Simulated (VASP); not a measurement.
A run of VASP 6.6.1 is set up as follows.

The input INCAR:

```
SYSTEM = TaIr2PtAu3
ALGO = Normal ; EDIFF = 1E-6
ENCUT = 500 ; GGA = PE
GGA_COMPAT = .FALSE. ; ISIF = 2
ISMEAR = 0 ; LASPH = .TRUE.
LCHARG = .FALSE. ; LREAL = .FALSE.
LWAVE = .FALSE. ; NBANDS = 45
NELM = 120 ; PREC = Accurate
SIGMA = 0.1
```

KPOINTS

```
k-points
0
G
  4 4 2
  0 0 0
```

File POSCAR:

```
TaIr2PtAu3
1.0
    3.9151836247      0.0000000000      0.0000000000
    0.0000000000      3.9151836247      0.0000000000
    0.0000000000      0.0000000000      8.2160806827
Ta Ir Pt Au
1 2 1 3
Direct
    0.0000000000      0.0000000000      0.9276661537
    0.5000000000      0.0000000000      0.1266938688
    0.0000000000      0.5000000000      0.1266938688
    0.5000000000      0.5000000000      0.3686789119
    0.0000000000      0.0000000000      0.3992762093
    0.5000000000      0.0000000000      0.6673838238
    0.0000000000      0.5000000000      0.6673838238
```

Potentials or basis: VASP PAW PBE potentials, release 64 (Ta_pv, Ir, Pt, Au).

Command:

```sh
$ cat potpaw_PBE.64/Ta_pv/POTCAR potpaw_PBE.64/Ir/POTCAR potpaw_PBE.64/Pt/POTCAR potpaw_PBE.64/Au/POTCAR > POTCAR
$ mpirun -np 1 vasp_std > vasp.out
```

Question: Predict the pressure.

Answer: -0.1 GPa.

Question: Estimate the band gap on the k mesh.

Answer: Zero (bands 36 and 37 overlap by 1.65 eV).

Question: Predict the largest force.

Answer: 0.052 eV/Å.

Forces on the atoms (eV/Å):
```
Ta   0.000  0.000 -0.045
Ir   0.000  0.000  0.052
Ir   0.000  0.000  0.052
Pt   0.000  0.000  0.001
Au   0.000  0.000 -0.013
Au   0.000  0.000 -0.023
Au   0.000  0.000 -0.023
```

Caveat: the k points lie up to 0.40 Å⁻¹ apart, too coarse for converged energies and pressures of a metal; spin-orbit coupling is left out, which moves the levels of the heavy elements.

Cost: the PBE single point behind this (7 atoms in its input) took 95 s (wall time) on one MPI rank of Intel Xeon (Emerald Rapids). The host was shared with other jobs.
